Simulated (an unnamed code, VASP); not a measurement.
Sn: VASP beside the unnamed code

File POSCAR:

```
Sn
1.0
   -1.9230715965      1.9230715965      1.9514913738
    1.9230715965     -1.9230715965      1.9514913738
    1.9230715965      1.9230715965     -1.9514913738
Sn
1
Direct
    0.0000000000      0.0000000000      0.0000000000
```

Contents of INCAR.step1:

```
SYSTEM = Sn
PREC     = Accurate       ! precision mode
ENCUT    = 520            ! plane-wave cutoff, eV
ISMEAR   = 0              ! smearing method
SIGMA    = 0.15           ! smearing width, eV
LREAL    = .FALSE.        ! projectors in reciprocal space
LASPH    = .TRUE.         ! aspherical terms in the spheres
NELM     = 60             ! most SCF steps
NBANDS   = 13             ! bands
GGA      = PE             ! functional
ALGO     = Normal         ! electronic algorithm
EDIFF    = 1E-4           ! SCF threshold, eV
LWAVE    = .TRUE.         ! write WAVECAR
LCHARG   = .FALSE.        ! write CHGCAR
```

The input INCAR.step2:

```
SYSTEM = Sn
PREC     = Accurate       ! precision mode
ENCUT    = 520            ! plane-wave cutoff, eV
EDIFF    = 1E-6           ! SCF threshold, eV
ISMEAR   = 0              ! smearing method
SIGMA    = 0.15           ! smearing width, eV
LREAL    = .FALSE.        ! projectors in reciprocal space
LASPH    = .TRUE.         ! aspherical terms in the spheres
NELM     = 60             ! most SCF steps
ALGO     = Normal         ! electronic algorithm
ISIF     = 2              ! what is computed and relaxed
LWAVE    = .FALSE.        ! write WAVECAR
LCHARG   = .FALSE.        ! write CHGCAR
METAGGA  = R2SCAN         ! meta-GGA
LMIXTAU  = .TRUE.       
NBANDS   = 13             ! bands
ISTART   = 1
```

File KPOINTS:

```
regular mesh
0
G
  18 18 18
  0 0 0
```

Input for the unnamed code:

```yaml
crystal:
  lattice:
    - [-1.9230715965, 1.9230715965, 1.9514913738]
    - [1.9230715965, -1.9230715965, 1.9514913738]
    - [1.9230715965, 1.9230715965, -1.9514913738]
  atoms:
    - { symbol: Sn, position: [0.0, 0.0, 0.0] }
basis:
  ecutwfc: 500
kpoints:
  mp_grid: { grid: [18, 18, 18] }
hamiltonian:
  xc: r2scan
scf:
  occupations: { method: gaussian, width: 0.15 }
output:
  forces: true
  stress: true
  eigenvalues: true
```

Change from the starting cell: strain +0.015 along x and y, +0.030 along z, atoms carried along.

Alike in both runs: task single point; functional r2SCAN; k mesh 18 × 18 × 18; occupations gaussian, width 0.15 eV; no spin polarisation.

```csv
,VASP,unnamed code
version,VASP 6.6.1,unnamed code
potentials or method,"VASP PAW PBE potentials, release 64 (Sn_d)","scalar-relativistic, plane waves, PAW"
plane-wave cutoff (eV),520,500
valence electrons in the cell,14,14
```

|  | VASP | unnamed code | unnamed code less VASP |
| --- | --- | --- | --- |
| gap on the k mesh at the Fermi level (eV) | none | none | - |
| pressure (GPa) | -3.0 | -2.9 | +0.02 |
| traceless stress, the component that is largest in VASP (GPa) | 0.27 | 0.27 | +0.002 |

VASP's potentials were made for PBE, not for r2SCAN. A gap of «none» marks a metal or a gap that the smearing closes.

Run times:

|  | VASP | unnamed code |
| --- | --- | --- |
| wall time | not given | 22 s |
| run on | 1 core | 1 thread |
| processor | Intel Xeon 6975P-C (Granite Rapids) | AMD EPYC (Zen 3) |
| launch command | `mpirun -np 1 vasp_std > vasp.out` | `dft run input.yaml --threads 1 --pin off --max-ram 2560MiB --backend cpu --events-out ev --progress --plain --runs-dir out` |

Each time is that of a single run on a host shared with other jobs, which can slow it. A run may also have computed things that aren't shown. The unnamed code was a development build.
